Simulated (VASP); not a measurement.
# NbC7 (P4/mmm) in VASP: single point with PBE

Aim: the single point of NbC7 with PBE.

All numbers are computed with VASP 6.6.1; they aren't measurements. Logs are shortened: lines on timing, memory, paths and dates and some standing lists are left out, and cuts for length are marked.

### 1 The cell of the first run

The structure is tetragonal, space group P4/mmm (No. 123). Conventional cell: a = 5.573 Å, b = 5.573 Å, c = 6.588 Å, α = 90.00°, β = 90.00°, γ = 90.00°. Within 2.8 Å of Nb (site symmetry 4/mmm) lie 4 C at 2.14 Å. Within 1.7 Å of C (site symmetry m2m) lie 1 C at 1.29 Å. C (site symmetry 4/mmm) has 2 C at 1.30 Å within 1.7 Å. Within 1.7 Å of C (site symmetry 4mm) lie 1 C at 1.30 Å.

The cell was generated, and may not be a known phase.

### 2 Single point, PBE

INCAR

```
SYSTEM = NbC7
ALGO = Normal ; EDIFF = 1E-6
ENCUT = 600 ; GGA = PE
GGA_COMPAT = .FALSE. ; ISIF = 2
ISMEAR = 0 ; LASPH = .TRUE.
LCHARG = .FALSE. ; LREAL = .FALSE.
LWAVE = .FALSE. ; NBANDS = 30
NELM = 120 ; PREC = Accurate
SIGMA = 0.2
```

KPOINTS

```
k-points
0
G
  4 4 3
  0 0 0
```

POSCAR

```
NbC7
1.0
    5.5730538658      0.0000000000      0.0000000000
    0.0000000000      5.5730538658      0.0000000000
    0.0000000000      0.0000000000      6.5877557421
Nb C
1 7
Direct
    0.5000000000      0.5000000000      0.5000000000
    0.1157065892      0.5000000000      0.5000000000
    0.8842934108      0.5000000000      0.5000000000
    0.5000000000      0.1157065892      0.5000000000
    0.5000000000      0.8842934108      0.5000000000
    0.0000000000      0.0000000000      0.5000000000
    0.0000000000      0.0000000000      0.6977279805
    0.0000000000      0.0000000000      0.3022720195
```

Potentials or basis: VASP PAW PBE potentials, release 64 (Nb_sv, C).

Run with:

```console
$ cat potpaw_PBE.64/Nb_sv/POTCAR potpaw_PBE.64/C/POTCAR > POTCAR
$ mpirun -np 1 vasp_std > vasp.out
```

OUTCAR:

```text
SYSTEM = NbC7
   EDIFF = 1E-6
   ENCUT = 600
   GGA = PE
   ISIF = 2
   ISMEAR = 0
   LASPH = .TRUE.
   LREAL = .FALSE.
   NELM = 120
   PREC = Accurate

 ion  position               nearest neighbor table
   1  0.500  0.500  0.500-   2 2.14   3 2.14   4 2.14   5 2.14
   2  0.116  0.500  0.500-   3 1.29   1 2.14
   3  0.884  0.500  0.500-   2 1.29   1 2.14
   4  0.500  0.116  0.500-   5 1.29   1 2.14
   5  0.500  0.884  0.500-   4 1.29   1 2.14
   6  0.000  0.000  0.500-   7 1.30   8 1.30
   7  0.000  0.000  0.698-   6 1.30
   8  0.000  0.000  0.302-   6 1.30

  LATTYP: Found a simple tetragonal cell.
 ALAT       =     5.5730538658
 C/A-ratio  =     1.1820728636

  Lattice vectors:

 A1 = (   5.5730538658,   0.0000000000,   0.0000000000)
 A2 = (   0.0000000000,   5.5730538658,   0.0000000000)
 A3 = (   0.0000000000,   0.0000000000,   6.5877557421)

Analysis of symmetry for initial positions (statically):
=====================================================================
 Subroutine PRICEL returns:
 Original cell was already a primitive cell.

 Routine SETGRP: Setting up the symmetry group for a
 simple tetragonal supercell.

 Subroutine GETGRP returns: Found 16 space group operations
 (whereof 16 operations were pure point group operations)
 out of a pool of 16 trial point group operations.

The static configuration has the point symmetry D_4h.

Analysis of symmetry for dynamics (positions and initial velocities):
=====================================================================
 Subroutine PRICEL returns:
 Original cell was already a primitive cell.

 Routine SETGRP: Setting up the symmetry group for a
 simple tetragonal supercell.

 Subroutine GETGRP returns: Found 16 space group operations
 (whereof 16 operations were pure point group operations)
 out of a pool of 16 trial point group operations.

The dynamic configuration has the point symmetry D_4h.

 Subroutine INISYM returns: Found 16 space group operations
 (whereof 16 operations are pure point group operations),
 and found     1 'primitive' translations

----------------------------------------------------------------------------------------

                                     Primitive cell

  volume of cell :     204.6086

  direct lattice vectors                    reciprocal lattice vectors
     5.573053866  0.000000000  0.000000000     0.179434835  0.000000000  0.000000000
     0.000000000  5.573053866  0.000000000     0.000000000  0.179434835  0.000000000
     0.000000000  0.000000000  6.587755742     0.000000000  0.000000000  0.151796763

  length of vectors
     5.573053866  5.573053866  6.587755742     0.179434835  0.179434835  0.151796763

  position of ions in fractional coordinates (direct lattice)
     0.500000000  0.500000000  0.500000000
     0.115706589  0.500000000  0.500000000
     0.884293411  0.500000000  0.500000000
     0.500000000  0.115706589  0.500000000
     0.500000000  0.884293411  0.500000000
     0.000000000  0.000000000  0.500000000
     0.000000000  0.000000000  0.697727980
     0.000000000  0.000000000  0.302272020

  ion indices of the primitive-cell ions
   primitive index   ion index
                 1           1
                 2           2
                 3           3
                 4           4
                 5           5
                 6           6
                 7           7
                 8           8

----------------------------------------------------------------------------------------

 KPOINTS: k-points

Automatic generation of k-mesh.
 Grid dimensions read from file:
 generate k-points for:    4    4    3

 Generating k-lattice:

  Cartesian coordinates                     Fractional coordinates (reciprocal lattice)
     0.044858709  0.000000000  0.000000000     0.250000000  0.000000000  0.000000000
     0.000000000  0.044858709  0.000000000     0.000000000  0.250000000  0.000000000
     0.000000000  0.000000000  0.050598921     0.000000000  0.000000000  0.333333333

  Length of vectors
     0.044858709  0.044858709  0.050598921

  Shift w.r.t. Gamma in fractional coordinates (k-lattice)
     0.000000000  0.000000000  0.000000000

 Subroutine IBZKPT returns following result:
 ===========================================

 Found     12 irreducible k-points:

 Following reciprocal coordinates:
            Coordinates               Weight
  0.000000  0.000000  0.000000      1.000000
  0.250000  0.000000  0.000000      4.000000
  0.500000  0.000000  0.000000      2.000000
  0.250000  0.250000  0.000000      4.000000
  0.500000  0.250000  0.000000      4.000000
  0.500000  0.500000  0.000000      1.000000
  0.000000  0.000000  0.333333      2.000000
  0.250000  0.000000  0.333333      8.000000
  0.500000  0.000000  0.333333      4.000000
  0.250000  0.250000  0.333333      8.000000
  0.500000  0.250000  0.333333      8.000000
  0.500000  0.500000  0.333333      2.000000
   k-points           NKPTS =     12   k-points in BZ     NKDIM =     12   number of bands    NBANDS=     30
   number of dos      NEDOS =    301   number of ions     NIONS =      8
   total plane-waves  NPLWV = 124416
   dimension x,y,z NGX =    48 NGY =   48 NGZ =   54
   dimension x,y,z NGXF=    96 NGYF=   96 NGZF=  108
   ions per type =               1   7
   NGX,Y,Z   is equivalent  to a cutoff of  14.32, 14.32, 13.63 a.u.
   NGXF,Y,Z  is equivalent  to a cutoff of  28.64, 28.64, 27.25 a.u.
 SYSTEM =  NbC7
   PREC   = accura    normal or accurate (medium, high low for compatibility)
   ISTART =      0    job   : 0-new  1-cont  2-samecut
   ICHARG =      2    charge: 1-file 2-atom 10-const
   ISPIN  =      1    spin polarized calculation?
   LNONCOLLINEAR =      F non collinear calculations
   LSORBIT =      F    spin-orbit coupling
   LASPH  =      T    aspherical Exc in radial PAW
   ENCUT  =  600.0 eV  44.10 Ry    6.64 a.u.  11.13 11.13 13.16*2*pi/ulx,y,z
   NELM   =    120;   NELMIN=  2; NELMDL= -5     # of ELM steps
   EDIFF  = 0.1E-05   stopping-criterion for ELM
   LREAL  =      F    real-space projection
   EDIFFG = 0.1E-04   stopping-criterion for IOM
   NSW    =      0    number of steps for IOM
   IBRION =     -1    ionic relax: 0-MD 1-quasi-New 2-CG
   NFREE  =      0    steps in history (QN), initial steepest desc. (CG)
   ISIF   =      2    stress and relaxation
   ISYM   =      2    0-nonsym 1-usesym 2-fastsym
   POTIM  = 0.5000    time-step for ionic-motion
   TEBEG  =    0.0;   TEEND  =   0.0 temperature during run
   PSTRESS=    0.0 pullay stress
   NELECT =      41.0000    total number of electrons
   NUPDOWN=      -1.0000    fix difference up-down
   EMIN   =  10.00;   EMAX   =-10.00  energy-range for DOS
   EFERMI =   0.00;   METHOD = LEGACY
   ISMEAR =     0;   SIGMA  =   0.20  broadening in eV -4-tet -1-fermi 0-gaus
   EFERMI_NEDOS =   21; number of points for ismear=-14 and -15
   IALGO  =     38    algorithm
   IMIX   =      4    mixing-type and parameters
     AMIX     =   0.40;   BMIX     =  1.00
     AMIX_MAG =   1.60;   BMIX_MAG =  1.00
  volume/ion in A,a.u.               =      25.58       172.60
  Fermi-wavevector in a.u.,A,eV,Ry     =   0.957991  1.810341 12.486704  0.917747
  Thomas-Fermi vector in A             =   2.087059
   LORBIT       =      0    0 simple, 1 ext, 2 COOP (PROOUT), +10 PAW based schemes
   GGA     = PE    functional components
   LHFCALC =     F    Hartree Fock is set to
   AEXX    =    0.0000 exact exchange contribution
   IVDW    =     0    specifies the selected vdW correction
   LEPSILON=     F    determine dielectric tensor
   LRPA    =     F    only Hartree local field effects (RPA)
 non-spin polarized calculation
 Gauss-broadening in eV      SIGMA  =   0.20
  energy-cutoff  :      600.00
  volume of cell :      204.61
 maximum number of plane-waves:      6864
 NGX is ok and might be reduce to    48

 number of electron      41.0000001 magnetization

 Free energy of the ion-electron system (eV)
  ---------------------------------------------------
  ext. energy  EPLUGINS =         0.00000000
  ---------------------------------------------------
  free energy    TOTEN  =       -56.91731214 eV

  energy without entropy =      -56.89201640  energy(sigma->0) =      -56.90466427

 E-fermi :  -1.4499     XC(G=0):  -6.3329

 val. band max:       -1.4722916248   @ k =   0.0000   0.0000   0.3333
 cond. band min:      -1.1578200117   @ k =   0.2500   0.2500   0.3333
 fundamental gap:      0.3144716131
 Fermi energy:        -1.4498520937

 k-point     1 :       0.0000    0.0000    0.0000
  band No.  band energies     occupation
      1     -56.9506      2.00000
      2     -33.4090      2.00000
      3     -32.7685      2.00000
      4     -32.7685      2.00000
      5     -16.0543      2.00000
      6     -14.1934      2.00000
[... 22 lines left out ...]
     29       5.2859      0.00000
     30       5.3946      0.00000

 k-point     2 :       0.2500    0.0000    0.0000
  band No.  band energies     occupation
      1     -56.9506      2.00000
      2     -33.4089      2.00000
      3     -32.7688      2.00000
      4     -32.7684      2.00000
      5     -16.0042      2.00000
      6     -14.2559      2.00000
[... 22 lines left out ...]
     29       4.3678      0.00000
     30       5.3062      0.00000

 k-point     3 :       0.5000    0.0000    0.0000
  band No.  band energies     occupation
      1     -56.9506      2.00000
      2     -33.4089      2.00000
      3     -32.7692      2.00000
      4     -32.7684      2.00000
      5     -15.9495      2.00000
      6     -14.3488      2.00000
[... 286 lines left out ...]
     29       4.4328      0.00000
     30       4.6957      0.00000

 k-point    12 :       0.5000    0.5000    0.3333
  band No.  band energies     occupation
      1     -56.9506      2.00000
      2     -33.4089      2.00000
      3     -32.7691      2.00000
      4     -32.7691      2.00000
      5     -15.8608      2.00000
      6     -14.2191      2.00000
[... 22 lines left out ...]
     29       3.6309      0.00000
     30       3.8906      0.00000

------------------------ aborting loop because EDIFF is reached ----------------------------------------

  FORCE on cell =-STRESS in cart. coord.  units (eV):
  Direction    XX          YY          ZZ          XY          YZ          ZX
  --------------------------------------------------------------------------------------
  -------------------------------------------------------------------------------------
  Total        0.0339431      0.0339431      0.5465345      0.0000000      0.0000000      0.0000000
  in kB        0.2657894      0.2657894      4.2796102      0.0000000      0.0000000      0.0000000
  external PRESSURE =       1.6037297 kB  Pullay stress =       0.0000000 kB

 VOLUME and BASIS-vectors are now :
 -----------------------------------------------------------------------------
  energy-cutoff  :      600.00
  volume of cell :      204.61
      direct lattice vectors                 reciprocal lattice vectors
     5.573053866  0.000000000  0.000000000     0.179434835  0.000000000  0.000000000
     0.000000000  5.573053866  0.000000000     0.000000000  0.179434835  0.000000000
     0.000000000  0.000000000  6.587755742     0.000000000  0.000000000  0.151796763

 POSITION                                       TOTAL-FORCE (eV/Angst)
 -----------------------------------------------------------------------------------
      2.78653      2.78653      3.29388         0.000000      0.000000     -0.000000
      0.64484      2.78653      3.29388         0.072268     -0.000000     -0.000000
      4.92821      2.78653      3.29388        -0.072268      0.000000     -0.000000
      2.78653      0.64484      3.29388         0.000000      0.072268     -0.000000
      2.78653      4.92821      3.29388        -0.000000     -0.072268     -0.000000
      0.00000      0.00000      3.29388         0.000000      0.000000     -0.000000
      0.00000      0.00000      4.59646         0.000000      0.000000      0.046211
      0.00000      0.00000      1.99129        -0.000000      0.000000     -0.046211
 -----------------------------------------------------------------------------------
    total drift:                                0.000000     -0.000000     -0.000000

  FREE ENERGIE OF THE ION-ELECTRON SYSTEM (eV)
  ---------------------------------------------------
  free  energy   TOTEN  =       -56.9173121351 eV

  energy  without entropy=      -56.8920164015  energy(sigma->0) =      -56.90466427
```

It took 2.4 min on 1 thread of Intel Xeon (Emerald Rapids), shared host; peak memory 0.37 GiB.

Results:

| Quantity | Value |
| --- | --- |
| Free energy | -56.9173 eV |
| Pressure | 0.2 GPa |
| Largest force | 0.072 eV/Å |
| Band gap on the k mesh | zero (an odd number of electrons rules out a gap without spin polarisation) |

Forces in eV/Å, atoms in the order of the input:
```
Nb   0.000  0.000  0.000
C    0.072  0.000  0.000
C   -0.072  0.000  0.000
C    0.000  0.072  0.000
C    0.000 -0.072  0.000
C    0.000  0.000  0.000
C    0.000  0.000  0.046
C    0.000  0.000 -0.046
```

Levels at points of the mesh, in eV from the Fermi level:
```tsv
k point	band 16	band 17	band 18	band 19	band 20	band 21	band 22	band 23	band 24	band 25
(0.00, 0.00, 0.00)	-2.21	-1.48	-0.87	-0.64	-0.32	-0.32	-0.03	-0.03	0.53	1.17
(0.50, 0.00, 0.00)	-2.05	-2.02	-1.00	-0.84	-0.81	-0.24	0.51	1.06	1.47	1.66
(0.50, 0.50, 0.00)	-2.33	-1.27	-1.27	-1.09	-0.93	0.49	1.22	1.22	1.98	1.98
```

Caveat: this functional lacks dispersion, which binds layers or chains, so the pressure and a relaxed spacing across them are unreliable; an odd number of electrons without spin polarisation forces a metal; a magnetic or distorted state may lie lower.

The gap in the log of VASP goes by the Fermi energy; the results here count the filled bands.